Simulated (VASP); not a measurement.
# Ir (Fm-3m) in VASP: a series of runs

The runs below take Ir through single point, with r2SCAN, PBE.

All numbers are computed with VASP 6.6.1; they aren't measurements. Logs are shortened: lines on timing, memory, paths and dates and some standing lists are left out, and cuts for length are marked.

### 1 The cell of the first run

It takes space group Fm-3m (No. 225, cubic). Conventional cell: a = 3.876 Å, b = 3.876 Å, c = 3.876 Å, α = 90.00°, β = 90.00°, γ = 90.00°. Within 3.6 Å of Ir (site symmetry m-3m) lie 12 Ir at 2.74 Å.

### 2 Single point, r2SCAN

File POSCAR:

```
Ir
1.0
    0.0000000000      1.9380815603      1.9380815603
    1.9380815603      0.0000000000      1.9380815603
    1.9380815603      1.9380815603      0.0000000000
Ir
1
Direct
    0.0000000000      0.0000000000      0.0000000000
```

File INCAR.step1:

```
SYSTEM = Ir
ALGO = Normal ; EDIFF = 1E-5
ENCUT = 550 ; GGA = PE
GGA_COMPAT = .False. ; ISMEAR = 0
LASPH = .True. ; LCHARG = .False.
LREAL = .False. ; LWAVE = .True.
NBANDS = 10 ; NELM = 120
PREC = Accurate ; SIGMA = 0.05
```

File INCAR.step2:

```
SYSTEM = Ir
ALGO = Normal ; EDIFF = 1E-6
ENCUT = 550 ; GGA_COMPAT = .False.
ISIF = 2 ; ISMEAR = 0
ISTART = 1 ; LASPH = .True.
LCHARG = .False. ; LMIXTAU = .True.
LREAL = .False. ; LWAVE = .False.
METAGGA = R2SCAN ; NBANDS = 10
NELM = 120 ; PREC = Accurate
SIGMA = 0.05
```

File KPOINTS:

```
k-points
0
Gamma
  20 20 20
  0 0 0
```

Potentials or basis: VASP PAW PBE potentials, release 64 (Ir).

Launch:

```sh
$ cat potpaw_PBE.64/Ir/POTCAR > POTCAR
$ cp INCAR.step1 INCAR
$ mpirun -np 1 vasp_std > vasp.out
$ cp INCAR.step2 INCAR
$ mpirun -np 1 vasp_std > vasp.out
```

OUTCAR:

```text
SYSTEM = Ir
   EDIFF = 1E-6
   ENCUT = 550
   ISIF = 2
   ISMEAR = 0
   ISTART = 1
   LASPH = .True.
   LREAL = .False.
   METAGGA = R2SCAN
   NELM = 120
   PREC = Accurate

 ion  position               nearest neighbor table
   1  0.000  0.000  0.000-

  LATTYP: Found a face centered cubic cell.
 ALAT       =     3.8761631206

  Lattice vectors:

 A1 = (   0.0000000000,   1.9380815603,   1.9380815603)
 A2 = (   1.9380815603,   0.0000000000,   1.9380815603)
 A3 = (   1.9380815603,   1.9380815603,   0.0000000000)

Analysis of symmetry for initial positions (statically):
=====================================================================
 Subroutine PRICEL returns:
 Original cell was already a primitive cell.

 Routine SETGRP: Setting up the symmetry group for a
 face centered cubic supercell.

 Subroutine GETGRP returns: Found 48 space group operations
 (whereof 48 operations were pure point group operations)
 out of a pool of 48 trial point group operations.

The static configuration has the point symmetry O_h .

Analysis of symmetry for dynamics (positions and initial velocities):
=====================================================================
 Subroutine PRICEL returns:
 Original cell was already a primitive cell.

 Routine SETGRP: Setting up the symmetry group for a
 face centered cubic supercell.

 Subroutine GETGRP returns: Found 48 space group operations
 (whereof 48 operations were pure point group operations)
 out of a pool of 48 trial point group operations.

The dynamic configuration has the point symmetry O_h .

 Subroutine INISYM returns: Found 48 space group operations
 (whereof 48 operations are pure point group operations),
 and found     1 'primitive' translations

----------------------------------------------------------------------------------------

                                     Primitive cell

  volume of cell :      14.5595

  direct lattice vectors                    reciprocal lattice vectors
     0.000000000  1.938081560  1.938081560    -0.257987079  0.257987079  0.257987079
     1.938081560  0.000000000  1.938081560     0.257987079 -0.257987079  0.257987079
     1.938081560  1.938081560  0.000000000     0.257987079  0.257987079 -0.257987079

  length of vectors
     2.740861228  2.740861228  2.740861228     0.446846728  0.446846728  0.446846728

  position of ions in fractional coordinates (direct lattice)
     0.000000000  0.000000000  0.000000000

  ion indices of the primitive-cell ions
   primitive index   ion index
                 1           1

----------------------------------------------------------------------------------------

 KPOINTS: k-points

Automatic generation of k-mesh.
 Grid dimensions read from file:
 generate k-points for:   20   20   20

 Generating k-lattice:

  Cartesian coordinates                     Fractional coordinates (reciprocal lattice)
    -0.012899354  0.012899354  0.012899354     0.050000000  0.000000000  0.000000000
     0.012899354 -0.012899354  0.012899354     0.000000000  0.050000000  0.000000000
     0.012899354  0.012899354 -0.012899354     0.000000000  0.000000000  0.050000000

  Length of vectors
     0.022342336  0.022342336  0.022342336

  Shift w.r.t. Gamma in fractional coordinates (k-lattice)
     0.000000000  0.000000000  0.000000000

 Subroutine IBZKPT returns following result:
 ===========================================

 Found    256 irreducible k-points:

 Following reciprocal coordinates:
            Coordinates               Weight
  0.000000  0.000000  0.000000      1.000000
  0.050000  0.000000  0.000000      8.000000
  0.100000  0.000000  0.000000      8.000000
  0.150000  0.000000  0.000000      8.000000
  0.200000  0.000000  0.000000      8.000000
  0.250000  0.000000  0.000000      8.000000
[... 16 lines left out ...]
 -0.400000  0.050000  0.000000     24.000000
 -0.350000  0.050000  0.000000     24.000000
 [... further k-points ...]
   k-points           NKPTS =    256   k-points in BZ     NKDIM =    256   number of bands    NBANDS=     10
   number of dos      NEDOS =    301   number of ions     NIONS =      1
   total plane-waves  NPLWV =  13824
   dimension x,y,z NGX =    24 NGY =   24 NGZ =   24
   dimension x,y,z NGXF=    48 NGYF=   48 NGZF=   48
   ions per type =               1
   NGX,Y,Z   is equivalent  to a cutoff of  14.56, 14.56, 14.56 a.u.
   NGXF,Y,Z  is equivalent  to a cutoff of  29.11, 29.11, 29.11 a.u.
 SYSTEM =  Ir
   PREC   = accura    normal or accurate (medium, high low for compatibility)
   ISTART =      1    job   : 0-new  1-cont  2-samecut
   ICHARG =      0    charge: 1-file 2-atom 10-const
   ISPIN  =      1    spin polarized calculation?
   LNONCOLLINEAR =      F non collinear calculations
   LSORBIT =      F    spin-orbit coupling
   LASPH  =      T    aspherical Exc in radial PAW
   ENCUT  =  550.0 eV  40.42 Ry    6.36 a.u.   5.24  5.24  5.24*2*pi/ulx,y,z
   NELM   =    120;   NELMIN=  2; NELMDL=  0     # of ELM steps
   EDIFF  = 0.1E-05   stopping-criterion for ELM
   LREAL  =      F    real-space projection
   EDIFFG = 0.1E-04   stopping-criterion for IOM
   NSW    =      0    number of steps for IOM
   IBRION =     -1    ionic relax: 0-MD 1-quasi-New 2-CG
   NFREE  =      0    steps in history (QN), initial steepest desc. (CG)
   ISIF   =      2    stress and relaxation
   ISYM   =      2    0-nonsym 1-usesym 2-fastsym
   POTIM  = 0.5000    time-step for ionic-motion
   TEBEG  =    0.0;   TEEND  =   0.0 temperature during run
   PSTRESS=    0.0 pullay stress
   NELECT =       9.0000    total number of electrons
   NUPDOWN=      -1.0000    fix difference up-down
   EMIN   =  10.00;   EMAX   =-10.00  energy-range for DOS
   EFERMI =   0.00;   METHOD = LEGACY
   ISMEAR =     0;   SIGMA  =   0.05  broadening in eV -4-tet -1-fermi 0-gaus
   EFERMI_NEDOS =   21; number of points for ismear=-14 and -15
   IALGO  =     38    algorithm
   IMIX   =      4    mixing-type and parameters
     AMIX     =   0.40;   BMIX     =  1.00
     AMIX_MAG =   1.60;   BMIX_MAG =  1.00
  volume/ion in A,a.u.               =      14.56        98.25
  Fermi-wavevector in a.u.,A,eV,Ry     =   1.394570  2.635355 26.460953  1.944825
  Thomas-Fermi vector in A             =   2.518106
   LORBIT       =      0    0 simple, 1 ext, 2 COOP (PROOUT), +10 PAW based schemes
   METAGGA = R2SCAN    functional components
   LHFCALC =     F    Hartree Fock is set to
   AEXX    =    0.0000 exact exchange contribution
   IVDW    =     0    specifies the selected vdW correction
   LEPSILON=     F    determine dielectric tensor
   LRPA    =     F    only Hartree local field effects (RPA)
 non-spin polarized calculation
 Gauss-broadening in eV      SIGMA  =   0.05
  energy-cutoff  :      550.00
  volume of cell :       14.56
 maximum number of plane-waves:       444
 NGX is ok and might be reduce to    24

 number of electron       9.0000000 magnetization

 Free energy of the ion-electron system (eV)
  ---------------------------------------------------
  ext. energy  EPLUGINS =         0.00000000
  ---------------------------------------------------
  free energy    TOTEN  =       -52.36569278 eV

  energy without entropy =      -52.36508994  energy(sigma->0) =      -52.36539136

 E-fermi :   9.6119     XC(G=0): -15.1309

 val. band max:        9.6108650083   @ k =   0.4000   0.3500   0.0000
 cond. band min:       9.6198961219   @ k =   0.5000   0.4000   0.1000
 fundamental gap:      0.0090311137
 Fermi energy:         9.6118749220

 k-point     1 :       0.0000    0.0000    0.0000
  band No.  band energies     occupation
      1      -1.5295      2.00000
      2       5.8533      2.00000
      3       5.8533      2.00000
      4       5.8533      2.00000
      5       8.4386      2.00000
      6       8.4386      2.00000
      7      24.8447      0.00000
      8      30.5307      0.00000
      9      30.5307      0.00000
     10      30.5307      0.00000

 k-point     2 :       0.0500    0.0000    0.0000
  band No.  band energies     occupation
      1      -1.4164      2.00000
      2       5.7929      2.00000
      3       5.9023      2.00000
      4       5.9023      2.00000
      5       8.4077      2.00000
      6       8.4077      2.00000
      7      25.0358      0.00000
      8      29.9216      0.00000
      9      30.7107      0.00000
     10      30.7107      0.00000

 k-point     3 :       0.1000    0.0000    0.0000
  band No.  band energies     occupation
      1      -1.0859      2.00000
      2       5.6328      2.00000
      3       6.0340      2.00000
      4       6.0340      2.00000
      5       8.3361      2.00000
      6       8.3361      2.00000
      7      25.5695      0.00000
      8      28.6296      0.00000
      9      31.2363      0.00000
     10      31.2363      0.00000

 k-point     4 :       0.1500    0.0000    0.0000
  band No.  band energies     occupation
      1      -0.5686      2.00000
      2       5.4329      2.00000
      3       6.1965      2.00000
      4       6.1965      2.00000
      5       8.2891      2.00000
      6       8.2891      2.00000
      7      26.3064      0.00000
      8      27.1810      0.00000
      9      32.0645      0.00000
     10      32.0645      0.00000
[... 222 lines left out ...]
 k-point    22 :      -0.4500    0.0500    0.0000
  band No.  band energies     occupation
      1       1.6734      2.00000
      2       5.6449      2.00000
      3       5.7933      2.00000
      4       8.4071      2.00000
      5      10.4082      0.00000
      6      11.1033      0.00000
      7      17.2770      0.00000
      8      24.7132      0.00000
      9      29.8942      0.00000
     10      30.4740      0.00000

 k-point    23 :      -0.4000    0.0500    0.0000
  band No.  band energies     occupation
      1       1.6759      2.00000
      2       5.7365      2.00000
      3       5.8599      2.00000
      4       7.6767      2.00000
      5      10.0308      0.00000
      6      10.7676      0.00000
      7      18.4982      0.00000
      8      25.0197      0.00000
      9      30.2226      0.00000
     10      31.3616      0.00000

 k-point    24 :      -0.3500    0.0500    0.0000
  band No.  band energies     occupation
      1       1.6294      2.00000
      2       5.8801      2.00000
      3       5.9861      2.00000
      4       6.6889      2.00000
      5       9.5123      1.99515
      6      10.2864      0.00000
      7      20.1994      0.00000
      8      25.5880      0.00000
      9      30.9656      0.00000
     10      32.6979      0.00000

 [... further k-points ...]
[... 5 lines left out ...]
  --------------------------------------------------------------------------------------
  -------------------------------------------------------------------------------------
  Total       -0.6113387     -0.6113387     -0.6113387      0.0000000      0.0000000      0.0000000
  in kB      -67.2738525    -67.2738525    -67.2738525      0.0000000      0.0000000      0.0000000
  external PRESSURE =     -67.2738525 kB  Pullay stress =       0.0000000 kB

 VOLUME and BASIS-vectors are now :
 -----------------------------------------------------------------------------
  energy-cutoff  :      550.00
  volume of cell :       14.56
      direct lattice vectors                 reciprocal lattice vectors
     0.000000000  1.938081560  1.938081560    -0.257987079  0.257987079  0.257987079
     1.938081560  0.000000000  1.938081560     0.257987079 -0.257987079  0.257987079
     1.938081560  1.938081560  0.000000000     0.257987079  0.257987079 -0.257987079

 POSITION                                       TOTAL-FORCE (eV/Angst)
 -----------------------------------------------------------------------------------
      0.00000      0.00000      0.00000         0.000000      0.000000      0.000000
 -----------------------------------------------------------------------------------
    total drift:                               -0.000000      0.000000     -0.000000

  FREE ENERGIE OF THE ION-ELECTRON SYSTEM (eV)
  ---------------------------------------------------
  free  energy   TOTEN  =       -52.3656927777 eV

  energy  without entropy=      -52.3650899427  energy(sigma->0) =      -52.36539136
```

Wall time 2.4 min (1 thread of Intel Xeon 8481C, shared host); peak memory 0.18 GiB.

What came out:

- Free energy: -52.3657 eV
- Pressure: -6.7 GPa
- Band gap on the k mesh: zero (an odd number of electrons rules out a gap without spin polarisation)

Caveat: the cell stands under tension; the PAW data sets were made with another functional, which shifts forces and pressure a little; spin-orbit coupling is left out, which moves the levels of the heavy elements.

### 3 Single point, r2SCAN (13.69 Å³/atom)

This run uses another cell than the first one, of 13.69 Å³/atom.

File POSCAR:

```
Ir
1.0
    0.0000000000      1.8988107776      1.8988107776
    1.8988107776      0.0000000000      1.8988107776
    1.8988107776      1.8988107776      0.0000000000
Ir
1
Direct
    0.0000000000      0.0000000000      0.0000000000
```

File INCAR.step1:

```
ALGO = Normal
EDIFF = 1E-5
ENCUT = 550
GGA = PE
GGA_COMPAT = False
ISMEAR = 0
LASPH = True
LCHARG = False
LREAL = False
LWAVE = True
NBANDS = 10
NELM = 120
PREC = Accurate
SIGMA = 0.05
```

File INCAR.step2:

```
ALGO = Normal
EDIFF = 1E-6
ENCUT = 550
GGA_COMPAT = False
ISIF = 2
ISMEAR = 0
ISTART = 1
LASPH = True
LCHARG = False
LMIXTAU = True
LREAL = False
LWAVE = False
METAGGA = R2SCAN
NBANDS = 10
NELM = 120
PREC = Accurate
SIGMA = 0.05
```

File KPOINTS:

```
k-points
0
Gamma
  20 20 20
```

Potentials or basis: VASP PAW PBE potentials, release 64 (Ir).

Launch:

```sh
$ cat potpaw_PBE.64/Ir/POTCAR > POTCAR
$ cp INCAR.step1 INCAR
$ mpirun -np 1 vasp_std > vasp.out
$ cp INCAR.step2 INCAR
$ mpirun -np 1 vasp_std > vasp.out
```

OUTCAR:

```text
EDIFF = 1E-6
   ENCUT = 550
   ISIF = 2
   ISMEAR = 0
   ISTART = 1
   LASPH = True
   LREAL = False
   METAGGA = R2SCAN
   NELM = 120
   PREC = Accurate

 ion  position               nearest neighbor table
   1  0.000  0.000  0.000-

  LATTYP: Found a face centered cubic cell.
 ALAT       =     3.7976215552

  Lattice vectors:

 A1 = (   0.0000000000,   1.8988107776,   1.8988107776)
 A2 = (   1.8988107776,   0.0000000000,   1.8988107776)
 A3 = (   1.8988107776,   1.8988107776,   0.0000000000)

Analysis of symmetry for initial positions (statically):
=====================================================================
 Subroutine PRICEL returns:
 Original cell was already a primitive cell.

 Routine SETGRP: Setting up the symmetry group for a
 face centered cubic supercell.

 Subroutine GETGRP returns: Found 48 space group operations
 (whereof 48 operations were pure point group operations)
 out of a pool of 48 trial point group operations.

The static configuration has the point symmetry O_h .

Analysis of symmetry for dynamics (positions and initial velocities):
=====================================================================
 Subroutine PRICEL returns:
[... 159 lines left out ...]
 cond. band min:      10.6941234827   @ k =   0.5000   0.4000   0.1000
 fundamental gap:      0.0124089685
 Fermi energy:        10.6879660960

 k-point     1 :       0.0000    0.0000    0.0000
  band No.  band energies     occupation
      1      -1.1403      2.00000
      2       6.5466      2.00000
      3       6.5466      2.00000
      4       6.5466      2.00000
      5       9.4079      2.00000
      6       9.4079      2.00000
      7      25.7837      0.00000
      8      31.8530      0.00000
      9      31.8530      0.00000
     10      31.8530      0.00000
[... 287 lines left out ...]
 k-point    24 :      -0.3500    0.0500    0.0000
  band No.  band energies     occupation
      1       2.0727      2.00000
      2       6.5701      2.00000
      3       6.6864      2.00000
      4       7.4942      2.00000
      5      10.5719      1.99897
      6      11.4316      0.00000
      7      21.8544      0.00000
      8      26.7215      0.00000
      9      32.7774      0.00000
     10      34.5398      0.00000

 [... further k-points ...]
[... 5 lines left out ...]
  --------------------------------------------------------------------------------------
  -------------------------------------------------------------------------------------
  Total        1.5473556      1.5473556      1.5473556     -0.0000000     -0.0000000      0.0000000
  in kB      181.0613043    181.0613043    181.0613043     -0.0000000     -0.0000000      0.0000000
  external PRESSURE =     181.0613043 kB  Pullay stress =       0.0000000 kB

 VOLUME and BASIS-vectors are now :
 -----------------------------------------------------------------------------
  energy-cutoff  :      550.00
  volume of cell :       13.69
      direct lattice vectors                 reciprocal lattice vectors
     0.000000000  1.898810778  1.898810778    -0.263322710  0.263322710  0.263322710
     1.898810778  0.000000000  1.898810778     0.263322710 -0.263322710  0.263322710
     1.898810778  1.898810778  0.000000000     0.263322710  0.263322710 -0.263322710

 POSITION                                       TOTAL-FORCE (eV/Angst)
 -----------------------------------------------------------------------------------
      0.00000      0.00000      0.00000         0.000000      0.000000      0.000000
 -----------------------------------------------------------------------------------
    total drift:                               -0.000000     -0.000000     -0.000000

  FREE ENERGIE OF THE ION-ELECTRON SYSTEM (eV)
  ---------------------------------------------------
  free  energy   TOTEN  =       -52.3391262426 eV

  energy  without entropy=      -52.3385715887  energy(sigma->0) =      -52.33884892
```

OUTCAR.step1:

```text
EDIFF = 1E-5
   ENCUT = 550
   GGA = PE
   ISMEAR = 0
   LASPH = True
   LREAL = False
[... 527 lines left out ...]

 POSITION                                       TOTAL-FORCE (eV/Angst)
 -----------------------------------------------------------------------------------
      0.00000      0.00000      0.00000         0.000000      0.000000      0.000000
 -----------------------------------------------------------------------------------
    total drift:                               -0.000000      0.000000     -0.000000

  FREE ENERGIE OF THE ION-ELECTRON SYSTEM (eV)
  ---------------------------------------------------
  free  energy   TOTEN  =        -8.7975124676 eV

  energy  without entropy=       -8.7969303417  energy(sigma->0) =       -8.79722140
```

OSZICAR.step1:

```text
N       E                     dE             d eps       ncg     rms          rms(c)
DAV:   1     0.513786879255E+02    0.51379E+02   -0.45885E+03  5144   0.866E+02
DAV:   2    -0.840512012755E+01   -0.59784E+02   -0.56984E+02  5252   0.206E+02
DAV:   3    -0.932922288362E+01   -0.92410E+00   -0.92119E+00  5906   0.308E+01
DAV:   4    -0.933771976280E+01   -0.84969E-02   -0.84952E-02  5752   0.276E+00
DAV:   5    -0.933788804544E+01   -0.16828E-03   -0.16828E-03  5952   0.373E-01    0.167E+01
DAV:   6    -0.889652101899E+01    0.44137E+00   -0.70968E-01  5736   0.105E+01    0.705E+00
DAV:   7    -0.880389121919E+01    0.92630E-01   -0.26339E-01  6168   0.589E+00    0.144E+00
DAV:   8    -0.880046010861E+01    0.34311E-02   -0.22014E-03  5574   0.516E-01    0.946E-01
DAV:   9    -0.879750703915E+01    0.29531E-02   -0.19983E-03  5772   0.631E-01    0.164E-02
DAV:  10    -0.879751246757E+01   -0.54284E-05   -0.11582E-05  6340   0.317E-02
   1 F= -.87975125E+01 E0= -.87972214E+01  d E =-.582126E-03
```

It took 2 min on 1 thread of Intel Xeon 8481C, shared host; peak memory 0.18 GiB.

What came out:

```yaml
Free_energy: -52.3391 eV
Pressure: 18.1 GPa
Band_gap_on_the_k_mesh: zero (an odd number of electrons rules out a gap without spin polarisation)
```

Levels at points of the mesh, in eV from the Fermi level:
```csv
k point,band 1,band 2,band 3,band 4,band 5,band 6,band 7,band 8,band 9
"(0.00, 0.00, 0.00)",-11.83,-4.14,-4.14,-4.14,-1.28,-1.28,15.10,21.17,21.17
"(0.50, 0.00, 0.00)",-8.71,-4.31,-4.31,-0.72,1.06,1.06,8.09,14.73,21.19
"(0.50, 0.50, 0.00)",-8.55,-7.94,0.97,1.73,1.73,1.86,11.62,12.57,12.57
```

Caveat: the cell stands under pressure; the PAW data sets were made with another functional, which shifts forces and pressure a little; spin-orbit coupling is left out, which moves the levels of the heavy elements.

(Part 1 of 2 ends here.)

The gap in the log of VASP goes by the Fermi energy; the results here count the filled bands.